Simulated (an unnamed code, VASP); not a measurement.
# One calculation of Al2Pt, two programs

File POSCAR:

```
Al2Pt
1.0
    0.0000000000      2.9731109863      2.9731109863
    2.9731109863      0.0000000000      2.9731109863
    2.9731109863      2.9731109863      0.0000000000
Al Pt
2 1
Direct
    0.2500000000      0.2500000000      0.2500000000
    0.7500000000      0.7500000000      0.7500000000
    0.0000000000      0.0000000000      0.0000000000
```

Contents of INCAR.step1:

```
ALGO     = Normal         # electronic algorithm
EDIFF    = 1E-5           # SCF threshold, eV
ENCUT    = 550            # plane-wave cutoff, eV
GGA      = PE             # functional
GGA_COMPAT= F            
ISMEAR   = 0              # smearing method
LASPH    = T              # aspherical terms in the spheres
LCHARG   = F              # write CHGCAR
LREAL    = F              # projectors in reciprocal space
LWAVE    = T              # write WAVECAR
NBANDS   = 15             # bands
NELM     = 120            # most SCF steps
PREC     = Accurate       # precision mode
SIGMA    = 0.1            # smearing width, eV
```

The input INCAR.step2:

```
ALGO     = Normal         # electronic algorithm
EDIFF    = 1E-6           # SCF threshold, eV
ENCUT    = 550            # plane-wave cutoff, eV
GGA_COMPAT= F            
ISIF     = 2              # what is computed and relaxed
ISMEAR   = 0              # smearing method
ISTART   = 1            
LASPH    = T              # aspherical terms in the spheres
LCHARG   = F              # write CHGCAR
LMIXTAU  = T            
LREAL    = F              # projectors in reciprocal space
LWAVE    = F              # write WAVECAR
METAGGA  = R2SCAN         # meta-GGA
NBANDS   = 15             # bands
NELM     = 120            # most SCF steps
PREC     = Accurate       # precision mode
SIGMA    = 0.1            # smearing width, eV
```

Contents of KPOINTS:

```
k-points
0
Gamma
  10 10 10
```

Input for the unnamed code:

```yaml
crystal:
  lattice:
    - [0.0, 2.9731109863, 2.9731109863]
    - [2.9731109863, 0.0, 2.9731109863]
    - [2.9731109863, 2.9731109863, 0.0]
  atoms:
    - { symbol: Al, position: [0.25, 0.25, 0.25] }
    - { symbol: Al, position: [0.75, 0.75, 0.75] }
    - { symbol: Pt, position: [0.0, 0.0, 0.0] }
basis:
  ecutwfc: 500
kpoints:
  mp_grid: { grid: [10, 10, 10] }
hamiltonian:
  xc: r2scan
scf:
  occupations: { method: gaussian, width: 0.1 }
output:
  forces: true
  stress: true
  eigenvalues: true
```

Alike in both runs: task single point; functional r2SCAN; k mesh 10 × 10 × 10; occupations gaussian, width 0.1 eV; no spin polarisation.

|  | VASP | unnamed code |
| --- | --- | --- |
| version | VASP 6.6.1 | unnamed code |
| potentials or method | VASP PAW PBE potentials, release 64 (Al, Pt) | scalar-relativistic, plane waves, PAW |
| plane-wave cutoff (eV) | 550 | 500 |
| valence electrons in the cell | 16 | 24 |

The unnamed code gave:

```
gap on the k mesh at the Fermi level (eV) : none
pressure (GPa)                            : -2.9
```

Task: Estimate VASP's values.

Result: gap on the k mesh at the Fermi level (eV): none; pressure (GPa): -3.1.

VASP's potentials were made for PBE, not for r2SCAN. A gap of «none» marks a metal or a gap that the smearing closes. VASP's potentials hold 16 valence electrons a cell and the unnamed code's 24, so a difference there can come from the potentials and not from the codes.

Spin-orbit coupling is off throughout.

Cost of the runs:

- unnamed code: 2.3 s of wall time on 1 thread of an AMD EPYC 9R45 (Zen 5), started by `dft run input.yaml --threads 1 --pin off --max-ram 2560MiB --backend cpu --events-out ev --progress --plain --runs-dir out`.

Each run was timed once on a host shared with other jobs, which can slow it. A run may also have computed things that aren't shown. The unnamed code was a development build.
